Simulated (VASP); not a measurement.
# InGaSe (Cmmm) in VASP: relaxation of cell and atoms with PBE

Aim: the relaxation of cell and atoms of InGaSe with PBE.

Everything below comes from runs of VASP 6.6.1. Logs are shortened: lines on timing, memory, paths and dates and some standing lists are left out, and cuts for length are marked.

## 1. The cell of the first run

Symmetry: Cmmm, No. 65, orthorhombic system. Conventional cell: a = 4.860 Å, b = 7.856 Å, c = 4.221 Å, α = 90.00°, β = 90.00°, γ = 90.00°. Within 2.8 Å of In (site symmetry mmm) lie 2 Ga at 2.11 Å. Ga (site symmetry mmm) has 2 In at 2.11 Å and 2 Se at 2.43 Å within 2.8 Å. Within 3.3 Å of Se (site symmetry mmm) lie 2 Ga at 2.43 Å and 4 In at 3.22 Å.

The cell was generated, and may not be a known phase.

## 2. Relaxation of cell and atoms, PBE

INCAR reads:

```
ALGO = Normal ; EDIFF = 1E-7
EDIFFG = -0.08 ; ENCUT = 500
GGA = PE ; GGA_COMPAT = False
IBRION = 2 ; ISIF = 3
ISMEAR = 0 ; LASPH = True
LCHARG = False ; LREAL = False
LWAVE = False ; NELM = 120
NELMIN = 4 ; NSW = 36
PREC = Accurate ; SIGMA = 0.15
```

KPOINTS reads:

```
k-points
0
Gamma
  4 4 3
```

POSCAR reads:

```
InGaSe
1.0
    2.4302195100     -3.9278552800      0.0000000000
    2.4302195100      3.9278552800      0.0000000000
    0.0000000000      0.0000000000      4.2208218900
In Ga Se
1 1 1
Direct
    0.0000000000      0.0000000000      0.5000000000
    0.0000000000      0.0000000000      0.0000000000
    0.5000000000      0.5000000000      0.0000000000
```

Potentials or basis: VASP PAW PBE potentials, release 64 (In_d, Ga_d, Se).

The run is started by

```bash
$ cat potpaw_PBE.64/In_d/POTCAR potpaw_PBE.64/Ga_d/POTCAR potpaw_PBE.64/Se/POTCAR > POTCAR
$ mpirun -np 1 vasp_std > vasp.out
```

OUTCAR:

```text
EDIFF = 1E-7
   EDIFFG = -0.08
   ENCUT = 500
   GGA = PE
   IBRION = 2
   ISIF = 3
   ISMEAR = 0
   LASPH = True
   LREAL = False
   NELM = 120
   NELMIN = 4
   NSW = 36
   PREC = Accurate

 ion  position               nearest neighbor table
   1  0.000  0.000  0.500-   2 2.11   2 2.11   3 3.22   3 3.22   3 3.22   3 3.22
   2  0.000  0.000  0.000-   1 2.11   1 2.11   3 2.43   3 2.43
   3  0.500  0.500  0.000-   2 2.43   2 2.43   1 3.22   1 3.22   1 3.22   1 3.22

  LATTYP: Found a base centered orthorhombic cell.
 ALAT       =     4.8604390200
 B/A-ratio  =     1.6162553481
 C/A-ratio  =     0.8684034246

  Lattice vectors:

 A1 = (   2.4302195100,  -3.9278552800,   0.0000000000)
 A2 = (   2.4302195100,   3.9278552800,   0.0000000000)
 A3 = (   0.0000000000,   0.0000000000,   4.2208218900)

Analysis of symmetry for initial positions (statically):
=====================================================================
 Subroutine PRICEL returns:
 Original cell was already a primitive cell.

 Routine SETGRP: Setting up the symmetry group for a
 base centered orthorhombic supercell.

 Subroutine GETGRP returns: Found  8 space group operations
 (whereof  8 operations were pure point group operations)
 out of a pool of  8 trial point group operations.

The static configuration has the point symmetry D_2h.

Analysis of symmetry for dynamics (positions and initial velocities):
=====================================================================
 Subroutine PRICEL returns:
 Original cell was already a primitive cell.

 Routine SETGRP: Setting up the symmetry group for a
 base centered orthorhombic supercell.

 Subroutine GETGRP returns: Found  8 space group operations
 (whereof  8 operations were pure point group operations)
 out of a pool of  8 trial point group operations.

The dynamic configuration has the point symmetry D_2h.

 Subroutine INISYM returns: Found  8 space group operations
 (whereof  8 operations are pure point group operations),
 and found     1 'primitive' translations

----------------------------------------------------------------------------------------

                                     Primitive cell

  volume of cell :      80.5801

  direct lattice vectors                    reciprocal lattice vectors
     2.430219510 -3.927855280  0.000000000     0.205742731 -0.127295932  0.000000000
     2.430219510  3.927855280  0.000000000     0.205742731  0.127295932  0.000000000
     0.000000000  0.000000000  4.220821890     0.000000000  0.000000000  0.236920682

  length of vectors
     4.618875834  4.618875834  4.220821890     0.241938682  0.241938682  0.236920682

  position of ions in fractional coordinates (direct lattice)
     0.000000000  0.000000000  0.500000000
     0.000000000  0.000000000  0.000000000
     0.500000000  0.500000000  0.000000000

  ion indices of the primitive-cell ions
   primitive index   ion index
                 1           1
                 2           2
                 3           3

----------------------------------------------------------------------------------------

 KPOINTS: k-points

Automatic generation of k-mesh.
 Grid dimensions read from file:
 generate k-points for:    4    4    3

 Generating k-lattice:

  Cartesian coordinates                     Fractional coordinates (reciprocal lattice)
     0.051435683 -0.031823983  0.000000000     0.250000000  0.000000000  0.000000000
     0.051435683  0.031823983  0.000000000     0.000000000  0.250000000  0.000000000
     0.000000000  0.000000000  0.078973561     0.000000000  0.000000000  0.333333333

  Length of vectors
     0.060484671  0.060484671  0.078973561

  Shift w.r.t. Gamma in fractional coordinates (k-lattice)
     0.000000000  0.000000000  0.000000000

 Subroutine IBZKPT returns following result:
 ===========================================

 Found     14 irreducible k-points:

 Following reciprocal coordinates:
            Coordinates               Weight
  0.000000  0.000000  0.000000      1.000000
  0.250000  0.000000  0.000000      4.000000
  0.500000  0.000000  0.000000      2.000000
  0.250000  0.250000  0.000000      2.000000
  0.500000  0.250000  0.000000      4.000000
 -0.250000  0.250000  0.000000      2.000000
  0.500000  0.500000  0.000000      1.000000
  0.000000  0.000000  0.333333      2.000000
  0.250000  0.000000  0.333333      8.000000
  0.500000  0.000000  0.333333      4.000000
  0.250000  0.250000  0.333333      4.000000
  0.500000  0.250000  0.333333      8.000000
 -0.250000  0.250000  0.333333      4.000000
  0.500000  0.500000  0.333333      2.000000
   k-points           NKPTS =     14   k-points in BZ     NKDIM =     14   number of bands    NBANDS=     20
   number of dos      NEDOS =    301   number of ions     NIONS =      3
   total plane-waves  NPLWV =  41472
   dimension x,y,z NGX =    36 NGY =   36 NGZ =   32
   dimension x,y,z NGXF=    72 NGYF=   72 NGZF=   64
   ions per type =               1   1   1
   NGX,Y,Z   is equivalent  to a cutoff of  12.96, 12.96, 12.60 a.u.
   NGXF,Y,Z  is equivalent  to a cutoff of  25.91, 25.91, 25.21 a.u.
 SYSTEM =  unknown system
   PREC   = accura    normal or accurate (medium, high low for compatibility)
   ISTART =      0    job   : 0-new  1-cont  2-samecut
   ICHARG =      2    charge: 1-file 2-atom 10-const
   ISPIN  =      1    spin polarized calculation?
   LNONCOLLINEAR =      F non collinear calculations
   LSORBIT =      F    spin-orbit coupling
   LASPH  =      T    aspherical Exc in radial PAW
   ENCUT  =  500.0 eV  36.75 Ry    6.06 a.u.   8.42  8.42  7.70*2*pi/ulx,y,z
   NELM   =    120;   NELMIN=  4; NELMDL= -5     # of ELM steps
   EDIFF  = 0.1E-06   stopping-criterion for ELM
   LREAL  =      F    real-space projection
   EDIFFG = -.8E-01   stopping-criterion for IOM
   NSW    =     36    number of steps for IOM
   IBRION =      2    ionic relax: 0-MD 1-quasi-New 2-CG
   NFREE  =      1    steps in history (QN), initial steepest desc. (CG)
   ISIF   =      3    stress and relaxation
   ISYM   =      2    0-nonsym 1-usesym 2-fastsym
   POTIM  = 0.5000    time-step for ionic-motion
   TEBEG  =    0.0;   TEEND  =   0.0 temperature during run
   PSTRESS=    0.0 pullay stress
   NELECT =      32.0000    total number of electrons
   NUPDOWN=      -1.0000    fix difference up-down
   EMIN   =  10.00;   EMAX   =-10.00  energy-range for DOS
   EFERMI =   0.00;   METHOD = LEGACY
   ISMEAR =     0;   SIGMA  =   0.15  broadening in eV -4-tet -1-fermi 0-gaus
   EFERMI_NEDOS =   21; number of points for ismear=-14 and -15
   IALGO  =     38    algorithm
   IMIX   =      4    mixing-type and parameters
     AMIX     =   0.40;   BMIX     =  1.00
     AMIX_MAG =   1.60;   BMIX_MAG =  1.00
  volume/ion in A,a.u.               =      26.86       181.26
  Fermi-wavevector in a.u.,A,eV,Ry     =   1.203323  2.273950 19.701043  1.447986
  Thomas-Fermi vector in A             =   2.339079
   LORBIT       =      0    0 simple, 1 ext, 2 COOP (PROOUT), +10 PAW based schemes
   GGA     = PE    functional components
   LHFCALC =     F    Hartree Fock is set to
   AEXX    =    0.0000 exact exchange contribution
   IVDW    =     0    specifies the selected vdW correction
   LEPSILON=     F    determine dielectric tensor
   LRPA    =     F    only Hartree local field effects (RPA)
 conjugate gradient relaxation of ions
 non-spin polarized calculation
 Gauss-broadening in eV      SIGMA  =   0.15
  energy-cutoff  :      500.00
  volume of cell :       80.58
 maximum number of plane-waves:      2064
 NGX is ok and might be reduce to    36

--------------------------------------- Ionic step        1  -------------------------------------------

 number of electron      31.9999984 magnetization

 Free energy of the ion-electron system (eV)
  ---------------------------------------------------
  ext. energy  EPLUGINS =         0.00000000
  ---------------------------------------------------
  free energy    TOTEN  =        -5.09253269 eV

  energy without entropy =       -5.07826201  energy(sigma->0) =       -5.08539735

------------------------ aborting loop because EDIFF is reached ----------------------------------------

  FORCE on cell =-STRESS in cart. coord.  units (eV):
  Direction    XX          YY          ZZ          XY          YZ          ZX
  --------------------------------------------------------------------------------------
  -------------------------------------------------------------------------------------
  Total        6.6443183     -0.4870228     33.5722711      0.0000000      0.0000000      0.0000000
  in kB      132.1091827     -9.6834889    667.5184917      0.0000000      0.0000000      0.0000000
  external PRESSURE =     263.3147285 kB  Pullay stress =       0.0000000 kB
[... 92 lines left out ...]
  FREE ENERGIE OF THE ION-ELECTRON SYSTEM (eV)
  ---------------------------------------------------
  free  energy   TOTEN  =        -8.4999976080 eV

  energy  without entropy=       -8.4907017065  energy(sigma->0) =       -8.49534966

[... ionic steps 4 to 20 ...]

--------------------------------------- Ionic step       21  -------------------------------------------

 number of electron      31.9999991 magnetization

------------------------ aborting loop because EDIFF is reached ----------------------------------------

  FORCE on cell =-STRESS in cart. coord.  units (eV):
  Direction    XX          YY          ZZ          XY          YZ          ZX
  --------------------------------------------------------------------------------------
  -------------------------------------------------------------------------------------
  Total        0.0025443      0.0920975     -0.4839569      0.0000000      0.0000000      0.0000000
  in kB        0.0487811      1.7657792     -9.2788776      0.0000000      0.0000000      0.0000000
  external PRESSURE =      -2.4881058 kB  Pullay stress =       0.0000000 kB
[... 59 lines left out ...]
  energy  without entropy=       -9.1375365829  energy(sigma->0) =       -9.14513574

--------------------------------------- Ionic step       23  -------------------------------------------

 number of electron      31.9999989 magnetization

 Free energy of the ion-electron system (eV)
  ---------------------------------------------------
  ext. energy  EPLUGINS =         0.00000000
  ---------------------------------------------------
  free energy    TOTEN  =        -9.15365796 eV

  energy without entropy =       -9.13836037  energy(sigma->0) =       -9.14600916

 E-fermi :   4.2423     XC(G=0):  -9.2387

 val. band max:        4.0923820096   @ k =   0.5000   0.5000   0.3333
 cond. band min:       4.2568572181   @ k =   0.2500   0.0000   0.0000
 fundamental gap:      0.1644752086
 Fermi energy:         4.2423313081

 k-point     1 :       0.0000    0.0000    0.0000
  band No.  band energies     occupation
      1     -10.9600      2.00000
      2     -10.7157      2.00000
      3     -10.6900      2.00000
      4     -10.6861      2.00000
      5     -10.6304      2.00000
      6     -10.5954      2.00000
[... 12 lines left out ...]
     19       8.7085      0.00000
[... 328 lines left out ...]
  FREE ENERGIE OF THE ION-ELECTRON SYSTEM (eV)
  ---------------------------------------------------
  free  energy   TOTEN  =        -9.1536579559 eV

  energy  without entropy=       -9.1383603700  energy(sigma->0) =       -9.14600916

 reached required accuracy - stopping structural energy minimisation
```

Run time: 6.8 min. Hardware: 1 thread of Intel Xeon 8481C, shared host; peak memory 0.22 GiB.

What came out:

```yaml
Free_energy: -9.1537 eV
Relaxed_volume: 27.57 Å³/atom
Relaxed_cell: a = 3.861 Å, b = 3.861 Å, c = 5.568 Å, α = 90.00°, β = 90.00°, γ = 94.84°
Space_group_after_relaxing_to_0.1_Å: Cmmm (No. 65)
Energy_gained_by_relaxing: 1353.7 meV/atom
Ionic_steps: 23
Pressure_after_relaxing: 0.1 GPa
Band_gap_on_the_k_mesh: zero (bands 16 and 17 overlap by 1.59 eV)
```

Stress tensor (GPa, compression positive):
```
 0.10  0.00  0.00
 0.00  0.31  0.00
 0.00  0.00 -0.01
```

Step by step:
| step | energy change (eV) | largest force (eV/Å) | pressure (GPa) | volume (Å³) |
| --- | --- | --- | --- | --- |
| 1 | 0.0000 | 0.0000 | 26.33 | 80.58 |
| 2 | -2.9869 | 0.0000 | -4.02 | 136.27 |
| 3 | -3.4075 | 0.0000 | 0.27 | 108.75 |
| 4 | -3.4314 | 0.0000 | -1.51 | 115.84 |
| 5 | -3.4394 | 0.0000 | -1.05 | 113.67 |
| 6 | -3.4395 | 0.0000 | -0.89 | 112.98 |
| 7 | -3.4834 | 0.0000 | -0.75 | 109.76 |
| 8 | -3.6202 | 0.0000 | -0.12 | 100.22 |
| 9 | -3.8272 | 0.0000 | 2.54 | 81.71 |
| 10 | -3.8366 | 0.0000 | 2.61 | 81.28 |
| 11 | -3.8595 | 0.0000 | 2.91 | 80.00 |
| 12 | -3.8720 | 0.0000 | 3.88 | 77.42 |
| 13 | -3.8740 | 0.0000 | 3.58 | 78.16 |
| 14 | -3.8937 | 0.0000 | 3.26 | 78.46 |
| 15 | -3.9441 | 0.0000 | 2.41 | 79.38 |
| 16 | -4.0113 | 0.0000 | 0.99 | 81.23 |
| 17 | -4.0487 | 0.0000 | -0.77 | 84.92 |
| 18 | -4.0492 | 0.0000 | -0.65 | 84.58 |
| 19 | -4.0492 | 0.0000 | -0.58 | 84.45 |
| 20 | -4.0519 | 0.0000 | -0.51 | 84.23 |
| 21 | -4.0580 | 0.0000 | -0.25 | 83.56 |
| 22 | -4.0602 | 0.0000 | 0.38 | 82.23 |
| 23 | -4.0611 | 0.0000 | 0.13 | 82.72 |

Final structure:
```
In Ga Se
1.0
     2.61274   -2.84319    0.00000
     2.61274    2.84319    0.00000
     0.00000    0.00000    5.56777
In Ga Se
1 1 1
Direct
  0.00000 0.00000 0.50000
  0.00000 0.00000 0.00000
  0.50000 0.50000 0.00000
```

Caveat: the k points lie up to 0.41 Å⁻¹ apart in the final cell, too coarse for converged energies and pressures of a metal; a cell axis changed by over 15 % at a fixed basis, so the end point is rough; spin-orbit coupling is left out, which moves the levels of the heavy elements.

The gap in the log of VASP goes by the Fermi energy; the results here count the filled bands.